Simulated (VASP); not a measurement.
Wanted: the native input for a VASP 6.6.1 run.

```yaml
Task: single point
Functional: PBE
Potentials_or_basis: VASP PAW PBE potentials, release 64 (Ti_sv, Pb_d, O)
Cutoff: 520 eV
k_mesh: 4 × 4 × 4
Occupations: gaussian, width 0.1 eV
Spin: collinear spin
Starting_moments: "[1.0, 0.0, 0.0, 0.0, 0.0] μB"
Dipole_correction: no
Further_INCAR_settings: ALGO = Normal; EDIFF = 1e-06; NBANDS = 42
```

The structure of TiPb3O lies in POSCAR:

```
TiPb3O
1.0
    4.9132252028      0.0000000000      0.0000000000
    0.0000000000      4.9132252028      0.0000000000
    0.0000000000      0.0000000000      4.9132252028
Ti Pb O
1 3 1
Direct
    0.5000000000      0.5000000000      0.5000000000
    0.5000000000      0.0000000000      0.0000000000
    0.0000000000      0.5000000000      0.0000000000
    0.0000000000      0.0000000000      0.5000000000
    0.0000000000      0.0000000000      0.0000000000
```

The cell was generated, and may not be a known phase.

The input as run:

INCAR

```
PREC = Accurate
ENCUT = 520
EDIFF = 1E-6
ISMEAR = 0
SIGMA = 0.1
LREAL = F
LASPH = T
NELM = 150
ALGO = Normal
ISIF = 2
LWAVE = F
LCHARG = F
ISPIN = 2
MAGMOM = 1 0 0 0 0
LORBIT = 11
LMAXMIX = 4
GGA = PE
NBANDS = 42
```

KPOINTS

```
Automatic mesh
0
Gamma
  4 4 4
```

Potentials or basis: VASP PAW PBE potentials, release 64 (Ti_sv, Pb_d, O).

Command:

```bash
$ cat potpaw_PBE.64/Ti_sv/POTCAR potpaw_PBE.64/Pb_d/POTCAR potpaw_PBE.64/O/POTCAR > POTCAR
$ mpirun -np 1 vasp_std > vasp.out
```

It gave:

* Pressure: -0.2 GPa
* Band gap on the k mesh: zero (filled and empty bands overlap)
* Net moment: 0.00 μB per cell
* Valence electrons inside the program's atomic spheres: Ti 9.99; Pb 11.93; O 4.96

Caveat: spin-orbit coupling is left out, which moves the levels of the heavy elements.

Run time: 2.8 min on 1 thread of Intel Xeon 8481C (shared host), peak memory 0.32 GiB.
